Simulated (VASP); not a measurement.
# MgO2 (R-3m) in VASP: single point with PBEsol

Aim: the single point of MgO2 with PBEsol.

Program: VASP 6.6.1. These are calculated values, not measurements. Logs are shortened: lines on timing, memory, paths and dates and some standing lists are left out, and cuts for length are marked.

## (1) The cell of the first run

It takes space group R-3m (No. 166, trigonal). The conventional cell has a = 3.168 Å, b = 3.168 Å, c = 31.112 Å, α = 90.00°, β = 90.00°, γ = 120.00°. Mg (site symmetry 3m) has 6 O at 2.08 Å within 2.8 Å. Mg (site symmetry -3m) has 6 O at 2.08 Å within 2.8 Å. O (site symmetry 3m) has 1 O at 1.47 Å within 2.0 Å. O (site symmetry 3m) has 1 O at 1.47 Å within 2.0 Å. O (site symmetry 3m) has 3 Mg at 2.08 Å and 6 O at 2.35 to 2.70 Å within 2.8 Å.

## (2) Single point, PBEsol (the part above a cut slid along it)

File INCAR:

```
ALGO = Normal ; EDIFF = 1E-6
ENCUT = 600 ; GGA = PS
GGA_COMPAT = False ; ISIF = 2
ISMEAR = 0 ; ISYM = 0
LASPH = True ; LCHARG = False
LREAL = False ; LWAVE = False
NBANDS = 31 ; NELM = 120
PREC = Accurate ; SIGMA = 0.05
```

File KPOINTS:

```
k-points
0
Gamma
  10 10 3
```

File POSCAR:

```
MgO2
1.0
   -1.5839843869     -2.7435414365      0.0000000000
    1.5839843869     -2.7435414365      0.0000000000
    0.0000000000     -3.6580552487     10.3706364890
Mg O
3 6
Direct
    0.4444666667      0.4444666667      0.8333000000
    0.2222444444      0.2222444444      0.1666333333
    0.3333555556      0.3333555556      0.4999666667
    0.8250106416      0.8250106416      0.2624840376
   -0.0638782473     -0.0638782473      0.5958173709
    0.0472328638      0.0472328638      0.9291507043
    0.7305893584      0.7305893584      0.4041159624
   -0.1582995305     -0.1582995305      0.7374492957
    0.6194782473      0.6194782473      0.0707826291
```

Potentials or basis: VASP PAW PBE potentials, release 64 (Mg, O).

Started as:

```
$ cat potpaw_PBE.64/Mg/POTCAR potpaw_PBE.64/O/POTCAR > POTCAR
$ mpirun -np 1 vasp_std > vasp.out
```

OUTCAR:

```text
EDIFF = 1E-6
   ENCUT = 600
   GGA = PS
   ISIF = 2
   ISMEAR = 0
   ISYM = 0
   LASPH = True
   LREAL = False
   NELM = 120
   PREC = Accurate

 ion  position               nearest neighbor table
   1  0.444  0.444  0.833-   8 2.08   6 2.08   6 2.08   6 2.08   8 2.08   8 2.08   2 3.46
   2  0.222  0.222  0.167-   9 2.08   9 2.08   4 2.08   9 2.08   4 2.08   4 2.08   1 3.46
   3  0.333  0.333  0.500-   5 2.08   5 2.08   7 2.08   5 2.08   7 2.08   7 2.08
   4  0.825  0.825  0.262-   7 1.47   2 2.08   2 2.08   2 2.08
   5  0.936  0.936  0.596-   8 1.47   3 2.08   3 2.08   3 2.08
   6  0.047  0.047  0.929-   1 2.08   1 2.08   1 2.08
   7  0.731  0.731  0.404-   4 1.47   3 2.08   3 2.08   3 2.08
   8  0.842  0.842  0.737-   5 1.47   1 2.08   1 2.08   1 2.08
   9  0.619  0.619  0.071-   2 2.08   2 2.08   2 2.08

IMPORTANT INFORMATION: All symmetrisations will be switched off!
NOSYMM: (Re-)initialisation of all symmetry stuff for point group C_1.

----------------------------------------------------------------------------------------

                                     Primitive cell

  volume of cell :      90.1359

  direct lattice vectors                    reciprocal lattice vectors
    -1.583984387 -2.743541437  0.000000000    -0.315659677 -0.182246200 -0.064284065
     1.583984387 -2.743541437  0.000000000     0.315659677 -0.182246200 -0.064284065
     0.000000000 -3.658055249 10.370636489     0.000000000  0.000000000  0.096426097

  length of vectors
     3.167968774  3.167968774 10.996884531     0.370117751  0.370117751  0.096426097

  position of ions in fractional coordinates (direct lattice)
     0.444466667  0.444466667  0.833300000
     0.222244444  0.222244444  0.166633333
     0.333355556  0.333355556  0.499966667
     0.825010642  0.825010642  0.262484038
     0.936121753  0.936121753  0.595817371
     0.047232864  0.047232864  0.929150704
     0.730589358  0.730589358  0.404115962
     0.841700469  0.841700469  0.737449296
     0.619478247  0.619478247  0.070782629

  ion indices of the primitive-cell ions
   primitive index   ion index
                 1           1
                 2           2
                 3           3
                 4           4
                 5           5
                 6           6
                 7           7
                 8           8
                 9           9

----------------------------------------------------------------------------------------

 KPOINTS: k-points

[... 97 lines left out ...]
   POTIM  = 0.5000    time-step for ionic-motion
   TEBEG  =    0.0;   TEEND  =   0.0 temperature during run
   PSTRESS=    0.0 pullay stress
   NELECT =      42.0000    total number of electrons
   NUPDOWN=      -1.0000    fix difference up-down
   EMIN   =  10.00;   EMAX   =-10.00  energy-range for DOS
   EFERMI =   0.00;   METHOD = LEGACY
   ISMEAR =     0;   SIGMA  =   0.05  broadening in eV -4-tet -1-fermi 0-gaus
   EFERMI_NEDOS =   21; number of points for ismear=-14 and -15
   IALGO  =     38    algorithm
   IMIX   =      4    mixing-type and parameters
     AMIX     =   0.40;   BMIX     =  1.00
     AMIX_MAG =   1.60;   BMIX_MAG =  1.00
  volume/ion in A,a.u.               =      10.02        67.59
  Fermi-wavevector in a.u.,A,eV,Ry     =   1.269186  2.398414 21.916720  1.610833
  Thomas-Fermi vector in A             =   2.402241
   LORBIT       =      0    0 simple, 1 ext, 2 COOP (PROOUT), +10 PAW based schemes
   GGA     = PS    functional components
   LHFCALC =     F    Hartree Fock is set to
   AEXX    =    0.0000 exact exchange contribution
   IVDW    =     0    specifies the selected vdW correction
   LEPSILON=     F    determine dielectric tensor
   LRPA    =     F    only Hartree local field effects (RPA)
 non-spin polarized calculation
 Gauss-broadening in eV      SIGMA  =   0.05
  energy-cutoff  :      600.00
  volume of cell :       90.14
 maximum number of plane-waves:      3032
 NGX is ok and might be reduce to    28

 number of electron      42.0000002 magnetization

 Free energy of the ion-electron system (eV)
  ---------------------------------------------------
  ext. energy  EPLUGINS =         0.00000000
  ---------------------------------------------------
  free energy    TOTEN  =       -48.86869389 eV

  energy without entropy =      -48.85609943  energy(sigma->0) =      -48.86239666

 E-fermi :   2.6391     XC(G=0): -10.7198

 val. band max:        2.6382929821   @ k =  -0.4000   0.0000   0.3333
 cond. band min:       2.6416948562   @ k =   0.1000   0.5000   0.0000
 fundamental gap:      0.0034018741
 Fermi energy:         2.6390724485

 k-point     1 :       0.0000    0.0000    0.0000
  band No.  band energies     occupation
      1     -19.2733      2.00000
      2     -19.0107      2.00000
      3     -14.8429      2.00000
      4     -13.3403      2.00000
      5     -13.2716      2.00000
      6     -12.1408      2.00000
[... 805 lines left out ...]
     30      14.6911      0.00000
     31      14.7608      0.00000

 [... further k-points ...]

------------------------ aborting loop because EDIFF is reached ----------------------------------------

  FORCE on cell =-STRESS in cart. coord.  units (eV):
  Direction    XX          YY          ZZ          XY          YZ          ZX
  --------------------------------------------------------------------------------------
  -------------------------------------------------------------------------------------
  Total       -0.1226587     -0.1227710      0.4573457     -0.0000000     -0.0006857      0.0000006
  in kB       -2.1802750     -2.1822696      8.1293778     -0.0000007     -0.0121893      0.0000115
  external PRESSURE =       1.2556111 kB  Pullay stress =       0.0000000 kB

 VOLUME and BASIS-vectors are now :
 -----------------------------------------------------------------------------
  energy-cutoff  :      600.00
  volume of cell :       90.14
      direct lattice vectors                 reciprocal lattice vectors
    -1.583984387 -2.743541437  0.000000000    -0.315659677 -0.182246200 -0.064284065
     1.583984387 -2.743541437  0.000000000     0.315659677 -0.182246200 -0.064284065
     0.000000000 -3.658055249 10.370636489     0.000000000  0.000000000  0.096426097

 POSITION                                       TOTAL-FORCE (eV/Angst)
 -----------------------------------------------------------------------------------
      0.00000     -5.48708      8.64185        -0.000000     -0.000010      1.246501
      0.00000     -1.82903      1.72809         0.000000      0.000015     -1.246462
      0.00000     -3.65806      5.18497         0.000000      0.000003      0.000016
      0.00000     -5.48708      2.72213        -0.000000     -0.000434      0.317316
      0.00000     -7.31611      6.17901        -0.000000     -0.000179     -0.161852
      0.00000     -3.65806      9.63588         0.000000     -0.000230     -1.567826
      0.00000     -5.48708      4.19094        -0.000000      0.000379      0.161851
      0.00000     -7.31611      7.64782         0.000000      0.000182     -0.317386
      0.00000     -3.65806      0.73406        -0.000000      0.000273      1.567840
 -----------------------------------------------------------------------------------
    total drift:                               -0.000000     -0.000027     -0.000218

  FREE ENERGIE OF THE ION-ELECTRON SYSTEM (eV)
  ---------------------------------------------------
  free  energy   TOTEN  =       -48.8686938870 eV

  energy  without entropy=      -48.8560994344  energy(sigma->0) =      -48.86239666
```

OSZICAR:

```text
N       E                     dE             d eps       ncg     rms          rms(c)
DAV:   1     0.231366677198E+03    0.23137E+03   -0.23712E+04  9424   0.141E+03
DAV:   2    -0.386724160717E+02   -0.27004E+03   -0.26368E+03 12029   0.288E+02
DAV:   3    -0.525502481657E+02   -0.13878E+02   -0.13731E+02 11889   0.670E+01
DAV:   4    -0.526519063825E+02   -0.10166E+00   -0.10160E+00 11245   0.636E+00
DAV:   5    -0.526525978743E+02   -0.69149E-03   -0.69143E-03 12020   0.508E-01    0.134E+01
DAV:   6    -0.522789969706E+02    0.37360E+00   -0.84691E+01 11206   0.325E+01    0.137E+01
DAV:   7    -0.492064890352E+02    0.30725E+01   -0.24251E+01 11513   0.143E+01    0.611E+00
DAV:   8    -0.488935459867E+02    0.31294E+00   -0.15283E+00 11342   0.761E+00    0.243E+00
DAV:   9    -0.488675046364E+02    0.26041E-01   -0.13821E-01 11373   0.235E+00    0.106E+00
DAV:  10    -0.488696745799E+02   -0.21699E-02   -0.33549E-02 11821   0.127E+00    0.342E-01
DAV:  11    -0.488690430821E+02    0.63150E-03   -0.92093E-03 12168   0.447E-01    0.238E-01
DAV:  12    -0.488685727880E+02    0.47029E-03   -0.23664E-03 12217   0.246E-01    0.921E-02
DAV:  13    -0.488686216722E+02   -0.48884E-04   -0.27140E-04 11358   0.123E-01    0.380E-02
DAV:  14    -0.488686845699E+02   -0.62898E-04   -0.10774E-04 11417   0.651E-02    0.165E-02
DAV:  15    -0.488686919504E+02   -0.73805E-05   -0.25115E-05 10915   0.317E-02    0.689E-03
DAV:  16    -0.488686935265E+02   -0.15761E-05   -0.32960E-06  9952   0.113E-02    0.404E-03
DAV:  17    -0.488686938870E+02   -0.36055E-06   -0.13789E-06  7591   0.638E-03
   1 F= -.48868694E+02 E0= -.48862397E+02  d E =-.125945E-01
```

stdout:

```text
POSCAR found type information on POSCAR MgO
 POSCAR found :  2 types and       9 ions
 scaLAPACK will be used
 -----------------------------------------------------------------------------
|                                                                             |
|                                                                             |
[... 21 lines left out ...]
|     Results are often still useful ...                                      |
|                                                                             |
 -----------------------------------------------------------------------------

 POSCAR, INCAR and KPOINTS ok, starting setup
 FFT: planning ... GRIDC
 FFT: planning ... GRID_SOFT
 FFT: planning ... GRID
 WAVECAR not read
 entering main loop
```

Wall time 11 min (1 thread of Oxide Virtual Turin-like, shared host); peak memory 0.49 GiB.

What came out:

* Free energy: -48.8687 eV
* Pressure: 0.1 GPa
* Largest force: 1.568 eV/Å
* Band gap on the k mesh: zero (bands 21 and 22 overlap by 0.16 eV)

Forces in eV/Å, atoms in the order of the input:
```
Mg   0.000  0.000  1.247
Mg   0.000  0.000 -1.246
Mg   0.000  0.000  0.000
O    0.000  0.000  0.317
O    0.000  0.000 -0.162
O    0.000  0.000 -1.568
O    0.000  0.000  0.162
O    0.000  0.000 -0.317
O    0.000  0.000  1.568
```

Stress tensor (GPa, compression positive):
```
-0.22  0.00  0.00
 0.00 -0.22  0.00
 0.00  0.00  0.81
```

Levels at points of the mesh, in eV from the Fermi level:
```
           k point  band 18  band 19  band 20  band 21  band 22  band 23  band 24  band 25
(0.00, 0.00, 0.00)    -0.69    -0.69    -0.69    -0.08    -0.08     2.74     4.06     4.58
(0.50, 0.00, 0.00)    -1.17    -0.94    -0.43    -0.11     0.04     3.77     3.99     7.72
(0.00, 0.50, 0.00)    -1.17    -0.94    -0.43    -0.11     0.04     3.77     3.99     7.72
(0.50, 0.50, 0.00)    -1.17    -0.94    -0.43    -0.11     0.04     3.77     3.99     7.72
```

Caveat: the cell differs from its parent crystal (the part above a cut slid along it); semilocal functionals underestimate gaps, and a narrow one can read as zero; the PAW data sets were made with another functional, which shifts forces and pressure a little.
